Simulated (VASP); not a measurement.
# I (Cmce) in VASP: further runs, part 2 of 2

VASP 6.6.1.

## (4) Single point, r2SCAN

Input file POSCAR:

```
I
1.0
    3.8700618714     -2.3126027455      0.0000000000
    3.8700618714      2.3126027455      0.0000000000
    0.0000000000      0.0000000000      9.8887364343
I
4
Direct
    0.8457316503      0.1542683497      0.1200270611
    0.6542683497      0.3457316503      0.6200270611
    0.1542683497      0.8457316503      0.8799729389
    0.3457316503      0.6542683497      0.3799729389
```

Input file INCAR.step1:

```
ALGO = Normal
EDIFF = 1E-5
ENCUT = 550
GGA = PE
GGA_COMPAT = False
ISMEAR = -1
LASPH = True
LCHARG = False
LREAL = False
LWAVE = True
NBANDS = 22
NELM = 120
PREC = Accurate
SIGMA = 0.05
```

Input file INCAR.step2:

```
ALGO = Normal
EDIFF = 1E-6
ENCUT = 550
GGA_COMPAT = False
ISIF = 2
ISMEAR = -1
ISTART = 1
LASPH = True
LCHARG = False
LMIXTAU = True
LREAL = False
LWAVE = False
METAGGA = R2SCAN
NBANDS = 22
NELM = 120
PREC = Accurate
SIGMA = 0.05
```

Input file KPOINTS:

```
k-points
0
Gamma
  12 12 5
```

Potentials or basis: VASP PAW PBE potentials, release 64 (I).

Command:

```bash
$ cat potpaw_PBE.64/I/POTCAR > POTCAR
$ cp INCAR.step1 INCAR
$ mpirun -np 1 vasp_std > vasp.out
$ cp INCAR.step2 INCAR
$ mpirun -np 1 vasp_std > vasp.out
```

OUTCAR:

```text
EDIFF = 1E-6
   ENCUT = 550
   ISIF = 2
   ISMEAR = -1
   ISTART = 1
   LASPH = True
   LREAL = False
   METAGGA = R2SCAN
   NELM = 120
   PREC = Accurate

 ion  position               nearest neighbor table
   1  0.846  0.154  0.120-   3 2.77   4 3.46   4 3.46
   2  0.654  0.346  0.620-   4 2.77   3 3.46   3 3.46
   3  0.154  0.846  0.880-   1 2.77   2 3.46   2 3.46
   4  0.346  0.654  0.380-   2 2.77   1 3.46   1 3.46

  LATTYP: Found a base centered orthorhombic cell.
 ALAT       =     4.6252054910
 B/A-ratio  =     1.6734659158
 C/A-ratio  =     2.1380101822

  Lattice vectors:

 A1 = (  -3.8700618714,  -2.3126027455,   0.0000000000)
 A2 = (   3.8700618714,  -2.3126027455,   0.0000000000)
 A3 = (   0.0000000000,   0.0000000000,   9.8887364343)

Analysis of symmetry for initial positions (statically):
=====================================================================
 Subroutine PRICEL returns:
 Original cell was already a primitive cell.

[... 170 lines left out ...]
  free energy    TOTEN  =       -98.22813543 eV

  energy without entropy =      -98.22813481  energy(sigma->0) =      -98.22813512

 E-fermi :   2.5264     XC(G=0):  -8.2227

 val. band max:        1.9415151596   @ k =   0.0000   0.0000   0.0000
 cond. band min:       3.1414836997   @ k =   0.5000   0.4167   0.0000
 fundamental gap:      1.1999685401
 Fermi energy:         2.5264052244

 k-point     1 :       0.0000    0.0000    0.0000
  band No.  band energies     occupation
      1     -11.9348      2.00000
      2     -11.3138      2.00000
      3     -10.1319      2.00000
      4      -8.9548      2.00000
      5      -2.6948      2.00000
      6      -1.1695      2.00000
[... 589 lines left out ...]
     21      10.5917      0.00000
     22      10.7435      0.00000

 [... further k-points ...]

------------------------ aborting loop because EDIFF is reached ----------------------------------------

  FORCE on cell =-STRESS in cart. coord.  units (eV):
  Direction    XX          YY          ZZ          XY          YZ          ZX
  --------------------------------------------------------------------------------------
  -------------------------------------------------------------------------------------
  Total       -0.0096777     -0.0706566     -0.1389769      0.0000000      0.0000000      0.0000000
  in kB       -0.0875974     -0.6395486     -1.2579502      0.0000000      0.0000000      0.0000000
  external PRESSURE =      -0.6616988 kB  Pullay stress =       0.0000000 kB

 VOLUME and BASIS-vectors are now :
 -----------------------------------------------------------------------------
  energy-cutoff  :      550.00
  volume of cell :      177.01
      direct lattice vectors                 reciprocal lattice vectors
     3.870061871 -2.312602746  0.000000000     0.129196901 -0.216206610  0.000000000
     3.870061871  2.312602746  0.000000000     0.129196901  0.216206610  0.000000000
     0.000000000  0.000000000  9.888736434     0.000000000  0.000000000  0.101125155

 POSITION                                       TOTAL-FORCE (eV/Angst)
 -----------------------------------------------------------------------------------
      3.87006     -1.59908      1.18692         0.000000      0.001631     -0.001916
      3.87006     -0.71352      6.13128         0.000000     -0.001631     -0.001916
      3.87006      1.59908      8.70182         0.000000     -0.001631      0.001916
      3.87006      0.71352      3.75745         0.000000      0.001631      0.001916
 -----------------------------------------------------------------------------------
    total drift:                                0.000000     -0.000000     -0.000000

  FREE ENERGIE OF THE ION-ELECTRON SYSTEM (eV)
  ---------------------------------------------------
  free  energy   TOTEN  =       -98.2281354295 eV

  energy  without entropy=      -98.2281348118  energy(sigma->0) =      -98.22813512
```

OUTCAR.step1:

```text
EDIFF = 1E-5
   ENCUT = 550
   GGA = PE
   ISMEAR = -1
   LASPH = True
   LREAL = False
[... 830 lines left out ...]
      3.87006     -0.71352      6.13128         0.000000     -0.083112      0.183227
      3.87006      1.59908      8.70182         0.000000     -0.083112     -0.183227
      3.87006      0.71352      3.75745         0.000000      0.083112     -0.183227
 -----------------------------------------------------------------------------------
    total drift:                                0.000000     -0.000000     -0.000000

  FREE ENERGIE OF THE ION-ELECTRON SYSTEM (eV)
  ---------------------------------------------------
  free  energy   TOTEN  =        -6.0394636964 eV

  energy  without entropy=       -6.0394595588  energy(sigma->0) =       -6.03946163
```

OSZICAR.step1:

```text
N       E                     dE             d eps       ncg     rms          rms(c)
DAV:   1     0.156981113861E+03    0.15698E+03   -0.10471E+04  5676   0.105E+03
DAV:   2     0.653057453201E+01   -0.15045E+03   -0.14555E+03  7850   0.158E+02
DAV:   3    -0.596449968200E+01   -0.12495E+02   -0.12451E+02  7242   0.520E+01
DAV:   4    -0.625344792381E+01   -0.28895E+00   -0.28889E+00  7430   0.930E+00
DAV:   5    -0.625966000175E+01   -0.62121E-02   -0.62120E-02  7052   0.137E+00    0.904E+00
DAV:   6    -0.609489572120E+01    0.16476E+00   -0.14743E-01  6780   0.170E+00    0.612E+00
DAV:   7    -0.604821397621E+01    0.46682E-01   -0.36248E-01  6576   0.264E+00    0.604E-01
DAV:   8    -0.603927776598E+01    0.89362E-02   -0.49090E-02  6282   0.103E+00    0.302E-01
DAV:   9    -0.603938268772E+01   -0.10492E-03   -0.11267E-03  7044   0.187E-01    0.194E-01
DAV:  10    -0.603946751386E+01   -0.84826E-04   -0.11039E-04  6558   0.596E-02    0.103E-01
DAV:  11    -0.603946369638E+01    0.38175E-05   -0.41338E-05  6780   0.302E-02
   1 F= -.60394637E+01 E0= -.60394616E+01  d E =-.413762E-05
```

Run time: 19 min. Hardware: 1 thread of Intel Xeon 6975P-C (Granite Rapids), shared host; peak memory 0.61 GiB.

What came out:

```yaml
Free_energy: -98.2281 eV
Pressure: -0.1 GPa
Band_gap_on_the_k_mesh: 1.20 eV (least direct gap 1.28 eV)
```

Forces on the atoms (eV/Å):
```
I    0.000  0.002 -0.002
I    0.000 -0.002 -0.002
I    0.000 -0.002  0.002
I    0.000  0.002  0.002
```

Caveat: the PAW data sets were made with another functional, which shifts forces and pressure a little; spin-orbit coupling is left out, which moves the levels of the heavy elements. A k mesh can miss the band edges.

## (5) Single point, r2SCAN

Input file POSCAR:

```
I
1.0
    3.8700620377     -2.3126027300      0.0000000000
    3.8700620377      2.3126027300      0.0000000000
    0.0000000000      0.0000000000      9.8887364214
I
4
Direct
    0.8457316494      0.1542683506      0.1200270607
    0.6542683506      0.3457316494      0.6200270607
    0.1542683506      0.8457316494      0.8799729393
    0.3457316494      0.6542683506      0.3799729393
```

Input file INCAR.step1:

```
PREC = Accurate
ENCUT = 520
ISMEAR = -1
SIGMA = 0.1
LREAL = False
LASPH = True
NELM = 100
NBANDS = 22
GGA = PE
ALGO = Normal
EDIFF = 1E-4
LWAVE = True
LCHARG = False
```

Input file INCAR.step2:

```
PREC = Accurate
ENCUT = 520
EDIFF = 1E-6
ISMEAR = -1
SIGMA = 0.1
LREAL = False
LASPH = True
NELM = 100
ALGO = Normal
ISIF = 2
LWAVE = False
LCHARG = True
METAGGA = R2SCAN
LMIXTAU = True
LELF = True
LVHAR = True
NBANDS = 22
ISTART = 1
```

Input file KPOINTS:

```
regular mesh
0
Gamma
  4 4 2
```

Command:

```bash
$ cat potpaw_PBE.64/I/POTCAR > POTCAR
$ cp INCAR.step1 INCAR
$ mpirun -np 1 vasp_std > vasp.out
$ cp INCAR.step2 INCAR
$ mpirun -np 1 vasp_std > vasp.out
```

Run time: 4.1 min. Hardware: 1 thread of AMD EPYC 7R43 (Zen 3), shared host; peak memory 0.31 GiB.

It converged, with:

| Item | Value |
| --- | --- |
| Free energy | -98.2206 eV |
| Pressure | 0.0 GPa |
| Largest force | 0.013 eV/Å |
| Band gap on the k mesh | 1.21 eV (least direct gap 1.28 eV) |

Forces on the atoms (eV/Å):
```
I    0.000 -0.012 -0.004
I    0.000  0.012 -0.004
I    0.000  0.012  0.004
I    0.000 -0.012  0.004
```

Levels at points of the mesh, in eV from the valence-band top:
| k point | band 10 | band 11 | band 12 | band 13 | band 14 | band 15 | band 16 | band 17 | band 18 | band 19 |
| --- | --- | --- | --- | --- | --- | --- | --- | --- | --- | --- |
| (0.00, 0.00, 0.00) | -1.27 | -1.21 | -0.58 | -0.39 | 0.00 | 1.28 | 2.20 | 5.60 | 5.66 | 5.93 |
| (0.50, 0.00, 0.00) | -1.79 | -1.45 | -1.45 | -0.66 | -0.66 | 2.30 | 2.30 | 5.82 | 5.82 | 7.76 |
| (0.50, 0.50, 0.00) | -1.94 | -1.75 | -1.40 | -0.73 | -0.37 | 1.21 | 1.97 | 5.53 | 6.49 | 6.52 |
| (0.00, 0.00, 0.50) | -1.41 | -0.96 | -0.96 | -0.17 | -0.17 | 1.61 | 1.61 | 5.99 | 5.99 | 6.50 |
| (0.50, 0.00, 0.50) | -1.87 | -0.83 | -0.83 | -0.06 | -0.06 | 1.59 | 1.59 | 6.20 | 6.20 | 6.89 |
| (0.50, 0.50, 0.50) | -1.81 | -1.16 | -1.16 | -1.03 | -1.03 | 1.47 | 1.47 | 6.47 | 6.47 | 7.47 |

Caveat: the PAW data sets were made with another functional, which shifts forces and pressure a little; spin-orbit coupling is left out, which moves the levels of the heavy elements.

## (6) Summary

```csv
k mesh,cutoff (eV),smearing,gap on the mesh (eV),pressure (GPa)
8 × 8 × 4,550,methfessel-paxton 0.03 eV,1.21,-0.1
8 × 8 × 4,550,methfessel-paxton 0.1 eV,1.21,-0.1
12 × 12 × 5,550,fermi-dirac 0.05 eV,1.20,-0.1
4 × 4 × 2,520,fermi-dirac 0.1 eV,1.21,0.0
```

Alike in all rows: task single point; level r2SCAN; potentials or basis VASP PAW PBE potentials, release 64 (I); no spin polarisation; cell as given.

Caveats: the PAW data sets were made with another functional, which shifts forces and pressure a little; spin-orbit coupling is left out, which moves the levels of the heavy elements.

Total energies depend on the potentials used, so only differences within one code and one set of settings carry meaning.
